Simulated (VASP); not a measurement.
# V4O in VASP: notebook

Runs on V4O. Level: PBE. Tasks: single point.

Program: VASP 6.6.1. These are calculated values, not measurements. Logs are shortened: lines on timing, memory, paths and dates and some standing lists are left out, and cuts for length are marked.

## 1. The cell of the first run

The cell holds a slab with vacuum, 5 atoms: a = 2.997 Å, b = 2.997 Å, c = 21.333 Å, α = 90.00°, β = 90.00°, γ = 90.00°.

## 2. Single point, PBE

The input, INCAR:

```
SYSTEM = V4O
PREC = Accurate ; ENCUT = 520
EDIFF = 1E-6 ; ISMEAR = 0
SIGMA = 0.1 ; LREAL = .False.
LASPH = .True. ; NELM = 100
ALGO = Normal ; ISIF = 2
LWAVE = .False. ; LCHARG = .False.
LDIPOL = .True. ; IDIPOL = 3
DIPOL = 0.5 0.5 0.323 ; GGA = PE
NBANDS = 37
```

The input, KPOINTS:

```
regular mesh
0
Gamma
  9 9 1
  0 0 0
```

The input, POSCAR:

```
V4O
1.0
    2.9971751491      0.0000000000      0.0000000000
    0.0000000000      2.9971751491      0.0000000000
    0.0000000000      0.0000000000     21.3333819395
V O
4 1
Direct
    0.5000000000      0.5000000000      0.1874995728
    0.0000000000      0.0000000000      0.2577457053
    0.5000000000      0.5000000000      0.3267158760
    0.0000000000      0.0000000000      0.3906263884
    0.2500000000      0.2500000000      0.4548449921
```

Potentials or basis: VASP PAW PBE potentials, release 64 (V_sv, O).

Run with:

```sh
$ cat potpaw_PBE.64/V_sv/POTCAR potpaw_PBE.64/O/POTCAR > POTCAR
$ mpirun -np 1 vasp_std > vasp.out
```

OUTCAR:

```text
SYSTEM = V4O
   PREC = Accurate
   ENCUT = 520
   EDIFF = 1E-6
   ISMEAR = 0
   LREAL = .False.
   LASPH = .True.
   NELM = 100
   ISIF = 2
   GGA = PE

 ion  position               nearest neighbor table
   1  0.500  0.500  0.187-   2 2.60   2 2.60   2 2.60   2 2.60
   2  0.000  0.000  0.258-   3 2.58   3 2.58   3 2.58   3 2.58   1 2.60   1 2.60   1 2.60   1 2.60
                             4 2.83
   3  0.500  0.500  0.327-   4 2.52   4 2.52   4 2.52   4 2.52   2 2.58   2 2.58   2 2.58   2 2.58

   4  0.000  0.000  0.391-   5 1.73   3 2.52   3 2.52   3 2.52   3 2.52   2 2.83
   5  0.250  0.250  0.455-   4 1.73

  LATTYP: Found a simple tetragonal cell.
 ALAT       =     2.9971751491
 C/A-ratio  =     7.1178295823

  Lattice vectors:

 A1 = (   2.9971751491,   0.0000000000,   0.0000000000)
 A2 = (   0.0000000000,   2.9971751491,   0.0000000000)
 A3 = (   0.0000000000,   0.0000000000,  21.3333819395)

Analysis of symmetry for initial positions (statically):
=====================================================================
 Subroutine PRICEL returns:
 Original cell was already a primitive cell.

 Routine SETGRP: Setting up the symmetry group for a
 simple tetragonal supercell.

 Subroutine GETGRP returns: Found  2 space group operations
 (whereof  2 operations were pure point group operations)
 out of a pool of 16 trial point group operations.

The static configuration has the point symmetry C_1h.

Analysis of symmetry for dynamics (positions and initial velocities):
=====================================================================
 Subroutine PRICEL returns:
 Original cell was already a primitive cell.

 Routine SETGRP: Setting up the symmetry group for a
 simple tetragonal supercell.

 Subroutine GETGRP returns: Found  2 space group operations
 (whereof  2 operations were pure point group operations)
 out of a pool of 16 trial point group operations.

The dynamic configuration has the point symmetry C_1h.

 Subroutine INISYM returns: Found  2 space group operations
 (whereof  2 operations are pure point group operations),
 and found     1 'primitive' translations

----------------------------------------------------------------------------------------

                                     Primitive cell

  volume of cell :     191.6390

  direct lattice vectors                    reciprocal lattice vectors
     2.997175149  0.000000000  0.000000000     0.333647501  0.000000000  0.000000000
     0.000000000  2.997175149  0.000000000     0.000000000  0.333647501  0.000000000
     0.000000000  0.000000000 21.333381940     0.000000000  0.000000000  0.046874893

  length of vectors
     2.997175149  2.997175149 21.333381940     0.333647501  0.333647501  0.046874893

  position of ions in fractional coordinates (direct lattice)
     0.500000000  0.500000000  0.187499573
     0.000000000  0.000000000  0.257745705
     0.500000000  0.500000000  0.326715876
     0.000000000  0.000000000  0.390626388
     0.250000000  0.250000000  0.454844992

  ion indices of the primitive-cell ions
   primitive index   ion index
                 1           1
                 2           2
                 3           3
                 4           4
                 5           5

----------------------------------------------------------------------------------------

 KPOINTS: regular mesh

Automatic generation of k-mesh.
 Grid dimensions read from file:
 generate k-points for:    9    9    1

 Generating k-lattice:

  Cartesian coordinates                     Fractional coordinates (reciprocal lattice)
     0.037071945  0.000000000  0.000000000     0.111111111  0.000000000  0.000000000
     0.000000000  0.037071945  0.000000000     0.000000000  0.111111111  0.000000000
     0.000000000  0.000000000  0.046874893     0.000000000  0.000000000  1.000000000

  Length of vectors
     0.037071945  0.037071945  0.046874893

  Shift w.r.t. Gamma in fractional coordinates (k-lattice)
     0.000000000  0.000000000  0.000000000

 Subroutine IBZKPT returns following result:
 ===========================================

 Found     25 irreducible k-points:

 Following reciprocal coordinates:
            Coordinates               Weight
  0.000000  0.000000  0.000000      1.000000
  0.111111  0.000000  0.000000      4.000000
  0.222222  0.000000  0.000000      4.000000
  0.333333  0.000000  0.000000      4.000000
  0.444444  0.000000  0.000000      4.000000
  0.111111  0.111111  0.000000      2.000000
[... 16 lines left out ...]
 -0.333333  0.444444  0.000000      4.000000
  0.444444  0.444444  0.000000      2.000000
   k-points           NKPTS =     25   k-points in BZ     NKDIM =     25   number of bands    NBANDS=     37
   number of dos      NEDOS =    301   number of ions     NIONS =      5
   total plane-waves  NPLWV =  92160
   dimension x,y,z NGX =    24 NGY =   24 NGZ =  160
   dimension x,y,z NGXF=    48 NGYF=   48 NGZF=  320
   ions per type =               4   1
   NGX,Y,Z   is equivalent  to a cutoff of  13.31, 13.31, 12.47 a.u.
   NGXF,Y,Z  is equivalent  to a cutoff of  26.62, 26.62, 24.94 a.u.
 SYSTEM =  V4O
   PREC   = accura    normal or accurate (medium, high low for compatibility)
   ISTART =      0    job   : 0-new  1-cont  2-samecut
   ICHARG =      2    charge: 1-file 2-atom 10-const
   ISPIN  =      1    spin polarized calculation?
   LNONCOLLINEAR =      F non collinear calculations
   LSORBIT =      F    spin-orbit coupling
   LASPH  =      T    aspherical Exc in radial PAW
   ENCUT  =  520.0 eV  38.22 Ry    6.18 a.u.   5.57  5.57 39.67*2*pi/ulx,y,z
   NELM   =    100;   NELMIN=  2; NELMDL= -5     # of ELM steps
   EDIFF  = 0.1E-05   stopping-criterion for ELM
   LREAL  =      F    real-space projection
   EDIFFG = 0.1E-04   stopping-criterion for IOM
   NSW    =      0    number of steps for IOM
   IBRION =     -1    ionic relax: 0-MD 1-quasi-New 2-CG
   NFREE  =      0    steps in history (QN), initial steepest desc. (CG)
   ISIF   =      2    stress and relaxation
   ISYM   =      2    0-nonsym 1-usesym 2-fastsym
   POTIM  = 0.5000    time-step for ionic-motion
   TEBEG  =    0.0;   TEEND  =   0.0 temperature during run
   PSTRESS=    0.0 pullay stress
   NELECT =      58.0000    total number of electrons
   NUPDOWN=      -1.0000    fix difference up-down
   EMIN   =  10.00;   EMAX   =-10.00  energy-range for DOS
   EFERMI =   0.00;   METHOD = LEGACY
   ISMEAR =     0;   SIGMA  =   0.10  broadening in eV -4-tet -1-fermi 0-gaus
   EFERMI_NEDOS =   21; number of points for ismear=-14 and -15
   IALGO  =     38    algorithm
   IMIX   =      4    mixing-type and parameters
     AMIX     =   0.40;   BMIX     =  1.00
     AMIX_MAG =   1.60;   BMIX_MAG =  1.00
  volume/ion in A,a.u.               =      38.33       258.65
  Fermi-wavevector in a.u.,A,eV,Ry     =   1.099148  2.077089 16.437557  1.208126
  Thomas-Fermi vector in A             =   2.235538
   LORBIT       =      0    0 simple, 1 ext, 2 COOP (PROOUT), +10 PAW based schemes
   GGA     = PE    functional components
   LHFCALC =     F    Hartree Fock is set to
   AEXX    =    0.0000 exact exchange contribution
   IVDW    =     0    specifies the selected vdW correction
   LEPSILON=     F    determine dielectric tensor
   LRPA    =     F    only Hartree local field effects (RPA)
 non-spin polarized calculation
 Gauss-broadening in eV      SIGMA  =   0.10
  energy-cutoff  :      520.00
  volume of cell :      191.64
 maximum number of plane-waves:      5215
 NGX is ok and might be reduce to    24
   NGX = 11   NGY = 11   NGZ = 79

 dipolmoment           0.000000      0.000000     -0.000612 electrons x Angstroem

 number of electron      57.9999990 magnetization

 dipolmoment           0.000000      0.000000      0.185865 electrons x Angstroem

 Free energy of the ion-electron system (eV)
  ---------------------------------------------------
  ext. energy  EPLUGINS =         0.00000000
  ---------------------------------------------------
  free energy    TOTEN  =       -40.68014215 eV

  energy without entropy =      -40.64544584  energy(sigma->0) =      -40.66279400

 E-fermi :  -0.9124     XC(G=0):  -5.0556

 val. band max:       -0.9168643965   @ k =  -0.3333   0.3333   0.0000
 cond. band min:      -0.8911161103   @ k =   0.4444   0.2222   0.0000
 fundamental gap:      0.0257482862
 Fermi energy:        -0.9123832933

 k-point     1 :       0.0000    0.0000    0.0000
  band No.  band energies     occupation
      1     -65.2392      2.00000
      2     -65.1767      2.00000
      3     -64.7506      2.00000
      4     -64.4461      2.00000
      5     -39.1800      2.00000
      6     -39.1358      2.00000
[... 29 lines left out ...]
     36       0.5990      0.00000
     37       1.1587      0.00000

 k-point     2 :       0.1111    0.0000    0.0000
  band No.  band energies     occupation
      1     -65.2358      2.00000
      2     -65.1727      2.00000
      3     -64.7479      2.00000
      4     -64.4492      2.00000
      5     -39.1906      2.00000
      6     -39.1389      2.00000
[... 29 lines left out ...]
     36       0.7304      0.00000
     37       1.1188      0.00000

 k-point     3 :       0.2222    0.0000    0.0000
  band No.  band energies     occupation
      1     -65.2271      2.00000
      2     -65.1622      2.00000
      3     -64.7405      2.00000
      4     -64.4576      2.00000
      5     -39.2197      2.00000
      6     -39.1562      2.00000
[... 29 lines left out ...]
     36       0.8456      0.00000
     37       0.9767      0.00000

 k-point     4 :       0.3333    0.0000    0.0000
  band No.  band energies     occupation
      1     -65.2173      2.00000
      2     -65.1502      2.00000
      3     -64.7313      2.00000
      4     -64.4682      2.00000
      5     -39.2598      2.00000
      6     -39.1914      2.00000
[... 29 lines left out ...]
     36       0.8644      0.00000
     37       1.0487      0.00000
[... 683 lines left out ...]
      1     -65.1992      2.00000
      2     -65.1301      2.00000
      3     -64.7124      2.00000
      4     -64.4644      2.00000
      5     -39.2874      2.00000
      6     -39.2086      2.00000
[... 29 lines left out ...]
     36       1.3560      0.00000
     37       1.5462      0.00000

 k-point    23 :      -0.3333    0.4444    0.0000
  band No.  band energies     occupation
      1     -65.1992      2.00000
      2     -65.1301      2.00000
      3     -64.7124      2.00000
      4     -64.4644      2.00000
      5     -39.2960      2.00000
      6     -39.2044      2.00000
[... 29 lines left out ...]
     36       1.3557      0.00000
     37       1.5344      0.00000

 k-point    24 :       0.4444    0.4444    0.0000
  band No.  band energies     occupation
      1     -65.1958      2.00000
      2     -65.1265      2.00000
      3     -64.7087      2.00000
      4     -64.4611      2.00000
      5     -39.3128      2.00000
      6     -39.2282      2.00000
[... 29 lines left out ...]
     36       1.4263      0.00000
     37       1.4739      0.00000

 [... further k-points ...]

------------------------ aborting loop because EDIFF is reached ----------------------------------------

 vacuum level on the upper side and lower side of the slab       (xc-potential included)         1.588        -2.044

  FORCE on cell =-STRESS in cart. coord.  units (eV):
  Direction    XX          YY          ZZ          XY          YZ          ZX
  --------------------------------------------------------------------------------------
  -------------------------------------------------------------------------------------
  Total       -1.9873671     -1.9873671     -2.4898664      0.6534252     -0.1016551     -0.1016544
  in kB      -16.6151674    -16.6151674    -20.8162584      5.4628907     -0.8498760     -0.8498704
  external PRESSURE =     -18.0155311 kB  Pullay stress =       0.0000000 kB

 VOLUME and BASIS-vectors are now :
 -----------------------------------------------------------------------------
  energy-cutoff  :      520.00
  volume of cell :      191.64
      direct lattice vectors                 reciprocal lattice vectors
     2.997175149  0.000000000  0.000000000     0.333647501  0.000000000  0.000000000
     0.000000000  2.997175149  0.000000000     0.000000000  0.333647501  0.000000000
     0.000000000  0.000000000 21.333381940     0.000000000  0.000000000  0.046874893

 POSITION                                       TOTAL-FORCE (eV/Angst)
 -----------------------------------------------------------------------------------
      1.49859      1.49859      4.00000         0.055940      0.055940      0.789366
      0.00000      0.00000      5.49859         0.068006      0.068006     -0.879084
      1.49859      1.49859      6.96995        -0.477878     -0.477878     -1.240863
      0.00000      0.00000      8.33338         0.585861      0.585861      3.687948
      0.74929      0.74929      9.70338        -0.231929     -0.231929     -2.357368
 -----------------------------------------------------------------------------------
    total drift:                                0.000029      0.000029     -0.000351

  FREE ENERGIE OF THE ION-ELECTRON SYSTEM (eV)
  ---------------------------------------------------
  free  energy   TOTEN  =       -40.6801421531 eV

  energy  without entropy=      -40.6454458421  energy(sigma->0) =      -40.66279400

 vacuum level on the upper side and lower side of the slab         6.532         2.809
```

Wall time 6 min (1 thread of Intel Xeon Platinum 8375C at 2.90GHz (Ice Lake), shared host); peak memory 0.36 GiB.

What came out:

* Free energy: -40.6801 eV
* Largest force: 3.780 eV/Å
* Band gap on the k mesh: zero (bands 29 and 30 overlap by 0.48 eV)

Forces in eV/Å, atoms in the order of the input:
```
V    0.056  0.056  0.789
V    0.068  0.068 -0.879
V   -0.478 -0.478 -1.241
V    0.586  0.586  3.688
O   -0.232 -0.232 -2.357
```

Levels at points of the mesh, in eV from the Fermi level:
```tsv
k point	band 26	band 27	band 28	band 29	band 30	band 31	band 32	band 33
(0.00, 0.00, 0.00)	-0.12	-0.05	0.16	0.17	0.24	0.31	0.59	0.65
```

Caveat: the run has no spin polarisation. With open d or f shells a metallic result of PBE can be an artefact of self-interaction; +U or a hybrid may open a gap.

## 3. Single point, PBE

The input, INCAR:

```
PREC = Accurate
ENCUT = 520
EDIFF = 1E-7
ISMEAR = 0
SIGMA = 0.1
LREAL = False
LASPH = True
NELM = 60
ALGO = Normal
ISIF = 2
LWAVE = False
LCHARG = False
LDIPOL = True
IDIPOL = 3
DIPOL = 0.5 0.5 0.333
GGA = PE
NBANDS = 37
```

The input, KPOINTS:

```
Automatic mesh
0
Gamma
  9 9 1
```

POSCAR, as its differences from that of step 2:

```diff
@@ -12,2 +12,2 @@
     0.0000000000      0.0000000000      0.3906263884
-    0.2500000000      0.2500000000      0.4548449921
+    0.2500000000      0.2500000000      0.5007823874
```

Potentials or basis: VASP PAW PBE potentials, release 64 (V_sv, O).

Run with:

```sh
$ cat potpaw_PBE.64/V_sv/POTCAR potpaw_PBE.64/O/POTCAR > POTCAR
$ mpirun -np 1 vasp_std > vasp.out
```

It took 6.6 min on 1 thread of Intel Xeon Platinum 8375C at 2.90GHz (Ice Lake), shared host; peak memory 0.36 GiB.

It converged, with:

| Quantity | Value |
| --- | --- |
| Free energy | -36.5696 eV |
| Largest force | 3.955 eV/Å |
| Band gap on the k mesh | zero (bands 29 and 30 overlap by 0.57 eV) |

Forces on the atoms (eV/Å):
```
V    0.002  0.002  0.623
V    0.015  0.015 -0.647
V   -0.141 -0.141 -0.795
V    0.581  0.581  3.869
O   -0.456 -0.456 -3.050
```

Levels at points of the mesh, in eV from the Fermi level:
```csv
k point,band 27,band 28,band 29,band 30,band 31,band 32
"(0.00, 0.00, 0.00)",0.16,0.16,0.19,0.23,0.27,0.38
```

Caveat: the run has no spin polarisation. With open d or f shells a metallic result of PBE can be an artefact of self-interaction; +U or a hybrid may open a gap.

## 4. Single point, PBE

INCAR, as its differences from that of step 3:

```diff
@@ -2,3 +2,3 @@
 ENCUT = 520
-EDIFF = 1E-7
+EDIFF = 1E-6
 ISMEAR = 0
@@ -14,3 +14,3 @@
 IDIPOL = 3
-DIPOL = 0.5 0.5 0.333
+DIPOL = 0.5 0.5 0.341
 GGA = PE
```

KPOINTS is that of step 3.

POSCAR, as its differences from that of step 3:

```diff
@@ -12,2 +12,2 @@
     0.0000000000      0.0000000000      0.3906263884
-    0.2500000000      0.2500000000      0.5007823874
+    0.2500000000      0.2500000000      0.5429697913
```

Run with:

```sh
$ cat potpaw_PBE.64/V_sv/POTCAR potpaw_PBE.64/O/POTCAR > POTCAR
$ mpirun -np 1 vasp_std > vasp.out
```

Wall time 5.7 min (1 thread of Intel Xeon Platinum 8375C at 2.90GHz (Ice Lake), shared host); peak memory 0.37 GiB.

The run converged. Its results:

| Quantity | Value |
| --- | --- |
| Free energy | -34.8616 eV |
| Largest force | 1.380 eV/Å |
| Band gap on the k mesh | zero (bands 29 and 30 overlap by 0.35 eV) |

Forces in eV/Å, atoms in the order of the input:
```
V    0.000  0.000  0.549
V    0.002  0.002 -0.616
V   -0.028 -0.028 -0.259
V    0.085  0.085  1.375
O   -0.058 -0.058 -1.049
```

Levels at points of the mesh, in eV from the Fermi level:
```csv
k point,band 27,band 28,band 29,band 30,band 31,band 32
"(0.00, 0.00, 0.00)",0.15,0.15,0.20,0.29,0.29,0.33
```

Caveat: the run has no spin polarisation. With open d or f shells a metallic result of PBE can be an artefact of self-interaction; +U or a hybrid may open a gap.

## 5. Single point, PBE

The input, INCAR:

```
SYSTEM = V4O
PREC = Accurate ; ENCUT = 520
EDIFF = 1E-7 ; ISMEAR = 0
SIGMA = 0.1 ; LREAL = .False.
LASPH = .True. ; NELM = 60
ALGO = Normal ; ISIF = 2
LWAVE = .False. ; LCHARG = .False.
LDIPOL = .True. ; IDIPOL = 3
DIPOL = 0.5 0.5 0.333 ; GGA = PE
NBANDS = 37
```

The input, KPOINTS:

```
regular mesh
0
Gamma
  9 9 1
  0 0 0
```

POSCAR, as its differences from that of step 4:

```diff
@@ -12,2 +12,2 @@
     0.0000000000      0.0000000000      0.3906263884
-    0.2500000000      0.2500000000      0.5429697913
+    0.1250000000      0.1250000000      0.5007823874
```

Run with:

```sh
$ cat potpaw_PBE.64/V_sv/POTCAR potpaw_PBE.64/O/POTCAR > POTCAR
$ mpirun -np 1 vasp_std > vasp.out
```

Run time: 10 min. Hardware: 1 thread of Oxide Virtual Turin-like, shared host; peak memory 0.33 GiB.

It converged, with:

- Free energy: -36.8782 eV
- Largest force: 4.690 eV/Å
- Band gap on the k mesh: zero (bands 29 and 30 overlap by 0.70 eV)

Forces on the atoms (eV/Å):
```
V   -0.002 -0.002  0.656
V    0.017  0.017 -0.778
V   -0.110 -0.110 -0.876
V    0.419  0.419  4.652
O   -0.324 -0.324 -3.655
```

Levels at points of the mesh, in eV from the Fermi level:
```tsv
k point	band 27	band 28	band 29	band 30	band 31	band 32
(0.00, 0.00, 0.00)	0.13	0.16	0.17	0.17	0.25	0.48
```

Caveat: the run has no spin polarisation.

## 6. Overview

```csv
cell,gap on the mesh (eV),largest force (eV/Å)
"as given, atomic positions A",none,3.78
"as given, atomic positions B",none,3.95
"as given, atomic positions C",none,1.38
"as given, atomic positions D",none,4.69
```

Alike in all rows: task single point; level PBE; potentials or basis VASP PAW PBE potentials, release 64 (V_sv, O); no spin polarisation; k mesh 9 × 9 × 1; cutoff (eV) 520; smearing gaussian 0.1 eV.

Caveats: the run has no spin polarisation.

Absolute energies hang on the potentials; compare differences alone.
